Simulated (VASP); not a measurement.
Set up this calculation in VASP 6.6.1, as the native input.

```yaml
Task: single point
Functional: r2SCAN
Potentials_or_basis: VASP PAW PBE potentials, release 64 (Bi_d)
Cutoff: 520 eV
k_mesh: 9 × 9 × 5
Occupations: gaussian, width 0.1 eV
Spin: no spin polarisation
Dipole_correction: no
Further_INCAR_settings: ALGO = Normal; EDIFF = 1e-06; NBANDS = 22
```

Crystal: Bi.

```
Bi
1.0
     3.23838    0.00000    0.00000
     0.00000    3.22164    0.00000
    -0.08045    0.00000    6.44389
Bi
2
Direct
  0.45575 0.00000 0.25042
  0.54425 0.00000 0.74958
```

One way to write it, as run:

POSCAR

```
Bi
1.0
    3.2383762500      0.0000000000      0.0000000000
    0.0000000000      3.2216433200      0.0000000000
   -0.0804548800      0.0000000000      6.4438887900
Bi
2
Direct
    0.4557527498      0.0000000000      0.2504221104
    0.5442472502      0.0000000000      0.7495778896
```

INCAR.step1

```
PREC = Accurate ; ENCUT = 520
ISMEAR = 0 ; SIGMA = 0.1
LREAL = False ; LASPH = True
NELM = 60 ; NBANDS = 22
GGA = PE ; ALGO = Normal
EDIFF = 1E-4 ; LWAVE = True
LCHARG = False
```

INCAR.step2

```
PREC = Accurate ; ENCUT = 520
EDIFF = 1E-6 ; ISMEAR = 0
SIGMA = 0.1 ; LREAL = False
LASPH = True ; NELM = 60
ALGO = Normal ; ISIF = 2
LWAVE = False ; LCHARG = False
METAGGA = R2SCAN ; LMIXTAU = True
NBANDS = 22 ; ISTART = 1
```

KPOINTS

```
Automatic mesh
0
Gamma
  9 9 5
```

Potentials or basis: VASP PAW PBE potentials, release 64 (Bi_d).

The run is started by

```console
$ cat potpaw_PBE.64/Bi_d/POTCAR > POTCAR
$ cp INCAR.step1 INCAR
$ mpirun -np 1 vasp_std > vasp.out
$ cp INCAR.step2 INCAR
$ mpirun -np 1 vasp_std > vasp.out
```

Results of the run:

```json
{
 "Pressure": "1.1 GPa",
 "Largest force": "0.011 eV/Å",
 "Band gap on the k mesh": "zero (bands 15 and 16 overlap by 6.07 eV)"
}
```

Caveat: the PAW data sets were made with another functional, which shifts forces and pressure a little; spin-orbit coupling is left out, which moves the levels of the heavy elements.

Wall time 9.9 min on 1 thread of Oxide Virtual Turin-like Processor (shared host), peak memory 0.23 GiB.
